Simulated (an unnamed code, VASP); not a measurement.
# PbO: VASP beside the unnamed code

INCAR

```
ALGO = Normal
EDIFF = 1E-6
ENCUT = 520
GGA = PE
ISIF = 2
ISMEAR = 1
LASPH = True
LCHARG = False
LREAL = False
LWAVE = False
NBANDS = 17
NELM = 80
PREC = Accurate
SIGMA = 0.001
```

Contents of KPOINTS:

```
k-points
0
Gamma
  6 6 6
```

File POSCAR:

```
PbO
1.0
    3.1793716484      0.0000000000      0.0000000000
    0.0000000000      3.1793716484      0.0000000000
    0.0000000000      0.0000000000      3.1793716484
Pb O
1 1
Direct
    0.0000000000      0.0000000000      0.0000000000
    0.5000000000      0.5000000000      0.5000000000
```

Input for the unnamed code:

```yaml
crystal:
  lattice:
    - [3.1793716484, 0.0, 0.0]
    - [0.0, 3.1793716484, 0.0]
    - [0.0, 0.0, 3.1793716484]
  atoms:
    - { symbol: Pb, position: [0.0, 0.0, 0.0] }
    - { symbol: O, position: [0.5, 0.5, 0.5] }
kpoints:
  mp_grid: { grid: [6, 6, 6] }
hamiltonian:
  xc: pbe
scf:
  occupations: { method: methfessel_paxton, width: 0.001 }
  n_extra_bands: 4
output:
  forces: true
  stress: true
  eigenvalues: true
```

Alike in both runs: task single point; functional PBE; k mesh 6 × 6 × 6; occupations methfessel-paxton of order 1, width 0.001 eV; no spin polarisation.

|  | VASP | unnamed code |
| --- | --- | --- |
| version | VASP 6.6.1 | unnamed code |
| potentials or method | VASP PAW PBE potentials, release 64 (Pb_d, O) | plane waves |
| plane-wave cutoff (eV) | 520 | 420 |
| valence electrons in the cell | 20 | 20 |

|  | VASP | unnamed code | unnamed code less VASP |
| --- | --- | --- | --- |
| gap on the k mesh at the Fermi level (eV) | 0.64 | 0.65 | +0.003 |
| pressure (GPa) | 3.2 | 3.3 | +0.09 |

Neither program's run includes spin-orbit coupling.

How long it took:

|  | VASP | unnamed code |
| --- | --- | --- |
| wall time | not given | 0.35 s |
| run on | 1 core | 4 threads |
| processor | Intel Xeon 6975P-C (Granite Rapids) | Arm Neoverse V1 |
| launch command | `mpirun -np 1 vasp_std > vasp.out` | `dft run input.yaml --threads 4 --pin off --max-ram 3686MiB --backend cpu --events-out ev --progress --plain --runs-dir out` |

Each time is that of a single run on a host shared with other jobs, which can slow it. A time includes anything else that the run computed. The unnamed code was a development build. These times show the scale of the cost.
